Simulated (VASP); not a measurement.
# PbO (rocksalt type) (Fm-3m) in VASP: a series of runs

PbO (rocksalt type) is run at these levels: PBE; tasks: electric field gradients.

All numbers are computed with VASP 6.6.1; they aren't measurements. Logs are shortened: lines on timing, memory, paths and dates and some standing lists are left out, and cuts for length are marked.

## (1) The cell of the first run

It takes space group Fm-3m (No. 225, cubic). Conventional cell: a = 5.158 Å, b = 5.158 Å, c = 5.158 Å, α = 90.00°, β = 90.00°, γ = 90.00°. Pb (site symmetry m-3m) has 6 O at 2.58 Å within 3.4 Å. Within 3.4 Å of O (site symmetry m-3m) lie 6 Pb at 2.58 Å.

## (2) Electric field gradients, PBE (volume scaled by 0.9405)

Contents of INCAR:

```
SYSTEM = PbO
ALGO = Normal ; EDIFF = 1E-8
ENCUT = 520 ; GGA = PE
ISIF = 2 ; ISMEAR = -1
LASPH = .True. ; LCHARG = .False.
LEFG = .True. ; LREAL = .False.
LWAVE = .False. ; NBANDS = 17
NELM = 60 ; PREC = Accurate
SIGMA = 0.05
```

Contents of KPOINTS:

```
k-points
0
Gamma
  12 12 12
  0 0 0
```

Contents of POSCAR:

```
PbO
1.0
    0.0000000000      2.5790187441      2.5790187441
    2.5790187441      0.0000000000      2.5790187441
    2.5790187441      2.5790187441      0.0000000000
Pb O
1 1
Direct
    0.0000000000      0.0000000000      0.0000000000
    0.5000000000      0.5000000000      0.5000000000
```

Potentials or basis: VASP PAW PBE potentials, release 64 (Pb_d, O).

Command:

```console
> cat potpaw_PBE.64/Pb_d/POTCAR potpaw_PBE.64/O/POTCAR > POTCAR
> mpirun -np 1 vasp_std > vasp.out
```

OUTCAR:

```text
SYSTEM = PbO
   EDIFF = 1E-8
   ENCUT = 520
   GGA = PE
   ISIF = 2
   ISMEAR = -1
   LASPH = .True.
   LREAL = .False.
   NELM = 60
   PREC = Accurate

 ion  position               nearest neighbor table
   1  0.000  0.000  0.000-   2 2.58   2 2.58   2 2.58   2 2.58   2 2.58   2 2.58
   2  0.500  0.500  0.500-   1 2.58   1 2.58   1 2.58   1 2.58   1 2.58   1 2.58

  LATTYP: Found a face centered cubic cell.
 ALAT       =     5.1580374882

  Lattice vectors:

 A1 = (   0.0000000000,   2.5790187441,   2.5790187441)
 A2 = (   2.5790187441,   0.0000000000,   2.5790187441)
 A3 = (   2.5790187441,   2.5790187441,   0.0000000000)

Analysis of symmetry for initial positions (statically):
=====================================================================
 Subroutine PRICEL returns:
 Original cell was already a primitive cell.

 Routine SETGRP: Setting up the symmetry group for a
 face centered cubic supercell.

 Subroutine GETGRP returns: Found 48 space group operations
 (whereof 48 operations were pure point group operations)
 out of a pool of 48 trial point group operations.

The static configuration has the point symmetry O_h .

Analysis of symmetry for dynamics (positions and initial velocities):
=====================================================================
 Subroutine PRICEL returns:
 Original cell was already a primitive cell.

 Routine SETGRP: Setting up the symmetry group for a
 face centered cubic supercell.

 Subroutine GETGRP returns: Found 48 space group operations
 (whereof 48 operations were pure point group operations)
 out of a pool of 48 trial point group operations.

The dynamic configuration has the point symmetry O_h .

 Subroutine INISYM returns: Found 48 space group operations
 (whereof 48 operations are pure point group operations),
 and found     1 'primitive' translations

----------------------------------------------------------------------------------------

                                     Primitive cell

  volume of cell :      34.3078

  direct lattice vectors                    reciprocal lattice vectors
     0.000000000  2.579018744  2.579018744    -0.193872185  0.193872185  0.193872185
     2.579018744  0.000000000  2.579018744     0.193872185 -0.193872185  0.193872185
     2.579018744  2.579018744  0.000000000     0.193872185  0.193872185 -0.193872185

  length of vectors
     3.647283286  3.647283286  3.647283286     0.335796475  0.335796475  0.335796475

  position of ions in fractional coordinates (direct lattice)
     0.000000000  0.000000000  0.000000000
     0.500000000  0.500000000  0.500000000

  ion indices of the primitive-cell ions
   primitive index   ion index
                 1           1
                 2           2

----------------------------------------------------------------------------------------

 KPOINTS: k-points

Automatic generation of k-mesh.
 Grid dimensions read from file:
 generate k-points for:   12   12   12

 Generating k-lattice:

  Cartesian coordinates                     Fractional coordinates (reciprocal lattice)
    -0.016156015  0.016156015  0.016156015     0.083333333  0.000000000  0.000000000
     0.016156015 -0.016156015  0.016156015     0.000000000  0.083333333  0.000000000
     0.016156015  0.016156015 -0.016156015     0.000000000  0.000000000  0.083333333

  Length of vectors
     0.027983040  0.027983040  0.027983040

  Shift w.r.t. Gamma in fractional coordinates (k-lattice)
     0.000000000  0.000000000  0.000000000

 Subroutine IBZKPT returns following result:
 ===========================================

 Found     72 irreducible k-points:

 Following reciprocal coordinates:
            Coordinates               Weight
  0.000000  0.000000  0.000000      1.000000
  0.083333  0.000000  0.000000      8.000000
  0.166667  0.000000  0.000000      8.000000
  0.250000  0.000000  0.000000      8.000000
  0.333333  0.000000  0.000000      8.000000
  0.416667  0.000000  0.000000      8.000000
[... 16 lines left out ...]
  0.500000  0.166667  0.000000     24.000000
 -0.416667  0.166667  0.000000     24.000000
 [... further k-points ...]
   k-points           NKPTS =     72   k-points in BZ     NKDIM =     72   number of bands    NBANDS=     17
   number of dos      NEDOS =    301   number of ions     NIONS =      2
   total plane-waves  NPLWV =  21952
   dimension x,y,z NGX =    28 NGY =   28 NGZ =   28
   dimension x,y,z NGXF=    56 NGYF=   56 NGZF=   56
   ions per type =               1   1
   NGX,Y,Z   is equivalent  to a cutoff of  12.76, 12.76, 12.76 a.u.
   NGXF,Y,Z  is equivalent  to a cutoff of  25.53, 25.53, 25.53 a.u.
 SYSTEM =  PbO
   PREC   = accura    normal or accurate (medium, high low for compatibility)
   ISTART =      0    job   : 0-new  1-cont  2-samecut
   ICHARG =      2    charge: 1-file 2-atom 10-const
   ISPIN  =      1    spin polarized calculation?
   LNONCOLLINEAR =      F non collinear calculations
   LSORBIT =      F    spin-orbit coupling
   LASPH  =      T    aspherical Exc in radial PAW
   ENCUT  =  520.0 eV  38.22 Ry    6.18 a.u.   6.78  6.78  6.78*2*pi/ulx,y,z
   NELM   =     60;   NELMIN=  2; NELMDL= -5     # of ELM steps
   EDIFF  = 0.1E-07   stopping-criterion for ELM
   LREAL  =      F    real-space projection
   EDIFFG = 0.1E-06   stopping-criterion for IOM
   NSW    =      0    number of steps for IOM
   IBRION =     -1    ionic relax: 0-MD 1-quasi-New 2-CG
   NFREE  =      0    steps in history (QN), initial steepest desc. (CG)
   ISIF   =      2    stress and relaxation
   ISYM   =      2    0-nonsym 1-usesym 2-fastsym
   POTIM  = 0.5000    time-step for ionic-motion
   TEBEG  =    0.0;   TEEND  =   0.0 temperature during run
   PSTRESS=    0.0 pullay stress
   NELECT =      20.0000    total number of electrons
   NUPDOWN=      -1.0000    fix difference up-down
   EMIN   =  10.00;   EMAX   =-10.00  energy-range for DOS
   EFERMI =   0.00;   METHOD = LEGACY
   ISMEAR =    -1;   SIGMA  =   0.05  broadening in eV -4-tet -1-fermi 0-gaus
   EFERMI_NEDOS =   21; number of points for ismear=-14 and -15
   IALGO  =     38    algorithm
   IMIX   =      4    mixing-type and parameters
     AMIX     =   0.40;   BMIX     =  1.00
     AMIX_MAG =   1.60;   BMIX_MAG =  1.00
  volume/ion in A,a.u.               =      17.15       115.76
  Fermi-wavevector in a.u.,A,eV,Ry     =   1.367583  2.584357 25.446745  1.870283
  Thomas-Fermi vector in A             =   2.493623
   LORBIT       =      0    0 simple, 1 ext, 2 COOP (PROOUT), +10 PAW based schemes
   GGA     = PE    functional components
   LHFCALC =     F    Hartree Fock is set to
   AEXX    =    0.0000 exact exchange contribution
   IVDW    =     0    specifies the selected vdW correction
   LEPSILON=     F    determine dielectric tensor
   LRPA    =     F    only Hartree local field effects (RPA)
 non-spin polarized calculation
  energy-cutoff  :      520.00
  volume of cell :       34.31
 maximum number of plane-waves:       941
   NGX = 13   NGY = 13   NGZ = 13

 number of electron      19.9999995 magnetization

 Free energy of the ion-electron system (eV)
  ---------------------------------------------------
  ext. energy  EPLUGINS =         0.00000000
  ---------------------------------------------------
  free energy    TOTEN  =       -10.34587179 eV

  energy without entropy =      -10.34577750  energy(sigma->0) =      -10.34582465

 E-fermi :   7.3042     XC(G=0): -10.8393

 val. band max:        7.0239330435   @ k =   0.5000   0.0833   0.0000
 cond. band min:       7.5431546792   @ k =   0.5000   0.0000   0.0000
 fundamental gap:      0.5192216357
 Fermi energy:         7.3041803502

 k-point     1 :       0.0000    0.0000    0.0000
  band No.  band energies     occupation
      1     -10.9465      2.00000
      2      -9.4018      2.00000
      3      -9.4018      2.00000
      4      -9.4018      2.00000
      5      -9.2667      2.00000
      6      -9.2667      2.00000
[... 9 lines left out ...]
     16      18.5691      0.00000
     17      18.5691      0.00000

 k-point     2 :       0.0833    0.0000    0.0000
  band No.  band energies     occupation
      1     -10.9035      2.00000
      2      -9.4020      2.00000
      3      -9.3949      2.00000
      4      -9.3949      2.00000
      5      -9.2702      2.00000
      6      -9.2702      2.00000
[... 9 lines left out ...]
     16      18.8417      0.00000
     17      19.8549      0.00000
[... 421 lines left out ...]
 k-point    24 :      -0.4167    0.1667    0.0000
  band No.  band energies     occupation
      1     -10.5111      2.00000
      2      -9.3981      2.00000
      3      -9.3637      2.00000
      4      -9.3270      2.00000
      5      -9.2161      2.00000
      6      -8.9243      2.00000
[... 9 lines left out ...]
     16      21.5831      0.00000
     17      23.3032      0.00000

 [... further k-points ...]

------------------------ aborting loop because EDIFF is reached ----------------------------------------

  FORCE on cell =-STRESS in cart. coord.  units (eV):
  Direction    XX          YY          ZZ          XY          YZ          ZX
  --------------------------------------------------------------------------------------
  -------------------------------------------------------------------------------------
  Total        1.2984244      1.2984244      1.2984244      0.0000000      0.0000000     -0.0000000
  in kB       60.6364491     60.6364491     60.6364491      0.0000000      0.0000000     -0.0000000
  external PRESSURE =      60.6364491 kB  Pullay stress =       0.0000000 kB

 VOLUME and BASIS-vectors are now :
 -----------------------------------------------------------------------------
  energy-cutoff  :      520.00
  volume of cell :       34.31
      direct lattice vectors                 reciprocal lattice vectors
     0.000000000  2.579018744  2.579018744    -0.193872185  0.193872185  0.193872185
     2.579018744  0.000000000  2.579018744     0.193872185 -0.193872185  0.193872185
     2.579018744  2.579018744  0.000000000     0.193872185  0.193872185 -0.193872185

 POSITION                                       TOTAL-FORCE (eV/Angst)
 -----------------------------------------------------------------------------------
      0.00000      0.00000      0.00000        -0.000000     -0.000000     -0.000000
      2.57902      2.57902      2.57902         0.000000      0.000000      0.000000
 -----------------------------------------------------------------------------------
    total drift:                                0.000000      0.000000      0.000000

  FREE ENERGIE OF THE ION-ELECTRON SYSTEM (eV)
  ---------------------------------------------------
  free  energy   TOTEN  =       -10.3458717936 eV

  energy  without entropy=      -10.3457774993  energy(sigma->0) =      -10.34582465

 Electric field gradients (V/A^2)
---------------------------------------------------------------------
 ion       V_xx      V_yy      V_zz      V_xy      V_xz      V_yz
---------------------------------------------------------------------
   1      -0.000    -0.000    -0.000    -0.001    -0.001    -0.001
   2      -0.000     0.000     0.000    -0.000    -0.000    -0.000
---------------------------------------------------------------------

 Electric field gradients after diagonalization (V/A^2)
 (convention: |V_zz| > |V_xx| > |V_yy|)
----------------------------------------------------------------------
 ion       V_xx      V_yy      V_zz     asymmetry (V_yy - V_xx)/ V_zz
----------------------------------------------------------------------
   1       0.001     0.001    -0.002       0.000
   2       0.000     0.000    -0.001       0.000
----------------------------------------------------------------------

           NMR quadrupolar parameters

 Cq : quadrupolar parameter    Cq=e*Q*V_zz/h
 eta: asymmetry parameters     (V_yy - V_xx)/ V_zz
 Q  : nuclear electric quadrupole moment in mb (millibarn)
----------------------------------------------------------------------
 ion       Cq(MHz)       eta       Q (mb)
----------------------------------------------------------------------
   1      -0.000       0.000       1.000
   2      -0.000       0.000       1.000
----------------------------------------------------------------------
```

Run time: 21 s. Hardware: 1 thread of Intel Xeon 6975P-C (Granite Rapids), shared host; peak memory 0.18 GiB.

Results:

```yaml
Free_energy: -10.3459 eV
Pressure: 6.1 GPa
Band_gap_on_the_k_mesh: 0.52 eV, indirect (least direct gap 0.56 eV)
```

Caveat: without QUAD_EFG the Cq values of the log hold for a quadrupole moment of 1 mb, not for the nuclei; spin-orbit coupling is left out, which moves the levels of the heavy elements. A k mesh can miss the band edges.

## (3) Electric field gradients, PBE (volume scaled by 0.97)

Contents of INCAR:

```
SYSTEM = PbO
  ALGO = Normal
  EDIFF = 1E-8
  ENCUT = 520
  GGA = PE
  ISIF = 2
  ISMEAR = -1
  LASPH = .TRUE.
  LCHARG = .FALSE.
  LEFG = .TRUE.
  LREAL = .FALSE.
  LWAVE = .FALSE.
  NBANDS = 17
  NELM = 60
  PREC = Accurate
  SIGMA = 0.05
```

Contents of KPOINTS:

```
k-points
0
G
  12 12 12
  0 0 0
```

Contents of POSCAR:

```
PbO
1.0
    0.0000000000      2.6057063822      2.6057063822
    2.6057063822      0.0000000000      2.6057063822
    2.6057063822      2.6057063822      0.0000000000
Pb O
1 1
Direct
    0.0000000000      0.0000000000      0.0000000000
    0.5000000000      0.5000000000      0.5000000000
```

Potentials or basis: VASP PAW PBE potentials, release 64 (Pb_d, O).

Command:

```console
> cat potpaw_PBE.64/Pb_d/POTCAR potpaw_PBE.64/O/POTCAR > POTCAR
> mpirun -np 1 vasp_std > vasp.out
```

OUTCAR:

```text
SYSTEM = PbO
   EDIFF = 1E-8
   ENCUT = 520
   GGA = PE
   ISIF = 2
   ISMEAR = -1
   LASPH = .TRUE.
   LREAL = .FALSE.
   NELM = 60
   PREC = Accurate

 ion  position               nearest neighbor table
   1  0.000  0.000  0.000-   2 2.61   2 2.61   2 2.61   2 2.61   2 2.61   2 2.61
   2  0.500  0.500  0.500-   1 2.61   1 2.61   1 2.61   1 2.61   1 2.61   1 2.61

  LATTYP: Found a face centered cubic cell.
 ALAT       =     5.2114127644

  Lattice vectors:

 A1 = (   0.0000000000,   2.6057063822,   2.6057063822)
[... 692 lines left out ...]
  ---------------------------------------------------
  free  energy   TOTEN  =       -10.3764041343 eV

  energy  without entropy=      -10.3762936317  energy(sigma->0) =      -10.37634888

 Electric field gradients (V/A^2)
---------------------------------------------------------------------
 ion       V_xx      V_yy      V_zz      V_xy      V_xz      V_yz
---------------------------------------------------------------------
   1       0.000     0.000     0.000    -0.001    -0.001    -0.001
   2       0.000    -0.000    -0.000     0.001     0.001     0.001
---------------------------------------------------------------------

 Electric field gradients after diagonalization (V/A^2)
 (convention: |V_zz| > |V_xx| > |V_yy|)
----------------------------------------------------------------------
 ion       V_xx      V_yy      V_zz     asymmetry (V_yy - V_xx)/ V_zz
----------------------------------------------------------------------
   1       0.001     0.001    -0.002       0.000
   2      -0.001    -0.001     0.001       0.000
----------------------------------------------------------------------

           NMR quadrupolar parameters

 Cq : quadrupolar parameter    Cq=e*Q*V_zz/h
 eta: asymmetry parameters     (V_yy - V_xx)/ V_zz
 Q  : nuclear electric quadrupole moment in mb (millibarn)
----------------------------------------------------------------------
 ion       Cq(MHz)       eta       Q (mb)
----------------------------------------------------------------------
   1      -0.000       0.000       1.000
   2       0.000       0.000       1.000
----------------------------------------------------------------------
```

OSZICAR:

```text
N       E                     dE             d eps       ncg     rms          rms(c)
DAV:   1     0.175667765875E+03    0.17567E+03   -0.10463E+04  2456   0.141E+03
DAV:   2     0.345375512772E+00   -0.17532E+03   -0.16728E+03  2643   0.358E+02
DAV:   3    -0.123237538154E+02   -0.12669E+02   -0.12566E+02  2987   0.104E+02
DAV:   4    -0.125786295306E+02   -0.25488E+00   -0.25474E+00  3144   0.154E+01
DAV:   5    -0.125864729251E+02   -0.78434E-02   -0.78426E-02  3394   0.260E+00    0.864E+00
DAV:   6    -0.107015615697E+02    0.18849E+01   -0.15335E+01  3394   0.277E+01    0.516E+00
DAV:   7    -0.103936197341E+02    0.30794E+00   -0.21685E+00  3071   0.119E+01    0.148E+00
DAV:   8    -0.104356518609E+02   -0.42032E-01   -0.49195E-01  2804   0.691E+00    0.175E+00
DAV:   9    -0.103759727272E+02    0.59679E-01   -0.97725E-02  2975   0.380E+00    0.205E-01
DAV:  10    -0.103767402702E+02   -0.76754E-03   -0.83179E-03  2866   0.691E-01    0.170E-01
DAV:  11    -0.103764120120E+02    0.32826E-03   -0.10421E-03  2712   0.236E-01    0.248E-02
DAV:  12    -0.103764028844E+02    0.91276E-05   -0.42745E-05  3543   0.621E-02    0.557E-03
DAV:  13    -0.103764037393E+02   -0.85487E-06   -0.19492E-06  2966   0.131E-02    0.314E-03
DAV:  14    -0.103764041009E+02   -0.36167E-06   -0.73269E-07  2736   0.631E-03    0.475E-04
DAV:  15    -0.103764041159E+02   -0.14948E-07   -0.48908E-08  3274   0.202E-03    0.218E-04
DAV:  16    -0.103764041333E+02   -0.17449E-07   -0.57372E-09  1889   0.821E-04    0.129E-04
DAV:  17    -0.103764041343E+02   -0.10086E-08   -0.20578E-09  1373   0.470E-04
   1 F= -.10376404E+02 E0= -.10376349E+02  d E =-.110503E-03
```

stdout:

```text
POSCAR found type information on POSCAR PbO
 POSCAR found :  2 types and       2 ions
 scaLAPACK will be used
 LDA part: xc-table for (Slater+PW92), standard interpolation
 POSCAR, INCAR and KPOINTS ok, starting setup
 FFT: planning ... GRIDC
 FFT: planning ... GRID_SOFT
 FFT: planning ... GRID
 WAVECAR not read
 entering main loop
ion   1

ion   2
```

Run time: 21 s. Hardware: 1 thread of Intel Xeon 6975P-C (Granite Rapids), shared host; peak memory 0.18 GiB.

Results:

```
Free energy            : -10.3764 eV
Pressure               : 2.8 GPa
Band gap on the k mesh : 0.46 eV, indirect (least direct gap 0.56 eV)
```

Caveat: without QUAD_EFG the Cq values of the log hold for a quadrupole moment of 1 mb, not for the nuclei; spin-orbit coupling is left out, which moves the levels of the heavy elements.
